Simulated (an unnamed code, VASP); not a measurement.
**CaF2: VASP beside the unnamed code**

Contents of INCAR:

```
SYSTEM = CaF2
PREC = Accurate
ENCUT = 600
EDIFF = 1E-6
ISMEAR = 0
SIGMA = 0.05
LREAL = .False.
LASPH = .True.
NELM = 120
ALGO = Normal
ISIF = 2
LWAVE = .False.
LCHARG = .True.
GGA = PS
LELF = .True.
LVHAR = .True.
NBANDS = 19
GGA_COMPAT = .False.
```

Contents of KPOINTS:

```
Automatic mesh
0
Gamma
  8 8 8
  0 0 0
```

POSCAR

```
CaF2
1.0
    0.0000000000      2.7103819535      2.6019666754
    2.7103819535      0.0000000000      2.6019666754
    2.7103819535      2.7103819535      0.0000000000
Ca F
1 2
Direct
    0.0000000000      0.0000000000      0.0000000000
    0.2500000000      0.2500000000      0.2500000000
    0.7500000000      0.7500000000      0.7500000000
```

Input for the unnamed code:

```yaml
crystal:
  lattice:
    - [0.0, 2.7103819535, 2.6019666754]
    - [2.7103819535, 0.0, 2.6019666754]
    - [2.7103819535, 2.7103819535, 0.0]
  atoms:
    - { symbol: Ca, position: [0.0, 0.0, 0.0] }
    - { symbol: F, position: [0.25, 0.25, 0.25] }
    - { symbol: F, position: [0.75, 0.75, 0.75] }
basis:
  ecutwfc: 420
kpoints:
  mp_grid: { grid: [8, 8, 8] }
hamiltonian:
  xc: pbesol
scf:
  occupations: { method: gaussian, width: 0.05 }
output:
  forces: true
  stress: true
  eigenvalues: true
```

Change from the starting cell: strain -0.0400 x Voigt [0, 0, 1, 0, 0, 0], atoms carried along.

Alike in both runs: task single point; functional PBEsol; k mesh 8 × 8 × 8; occupations gaussian, width 0.05 eV; no spin polarisation.

|  | VASP | unnamed code |
| --- | --- | --- |
| version | VASP 6.6.1 | unnamed code |
| potentials or method | VASP PAW PBE potentials, release 64 (Ca_sv, F), cutoff 600 eV | scalar-relativistic, plane waves, PAW |
| valence electrons in the cell | 24 | 24 |

The unnamed code gave:

- gap on the k mesh at the Fermi level (eV): 7.28
- least direct gap on the mesh (eV): 7.51
- pressure (GPa): 3.9
- traceless stress, the component that is largest in VASP (GPa): 3.41

Q: Which values does VASP return?

A: gap on the k mesh at the Fermi level (eV): 7.25; least direct gap on the mesh (eV): 7.49; pressure (GPa): 4.3; traceless stress, the component that is largest in VASP (GPa): 3.38.

VASP's potentials were made for PBE, not for PBEsol.

Time and hardware:

- unnamed code: 0.63 s of wall time on 1 thread of an AMD EPYC 9R45 (Zen 5), started by `dft run input.yaml --threads 1 --pin off --max-ram 2560MiB --backend cpu --events-out ev --progress --plain --runs-dir out`.

Each run was timed once on a shared host, so it is rough. A run may also have computed things that aren't shown. The unnamed code was a development build.
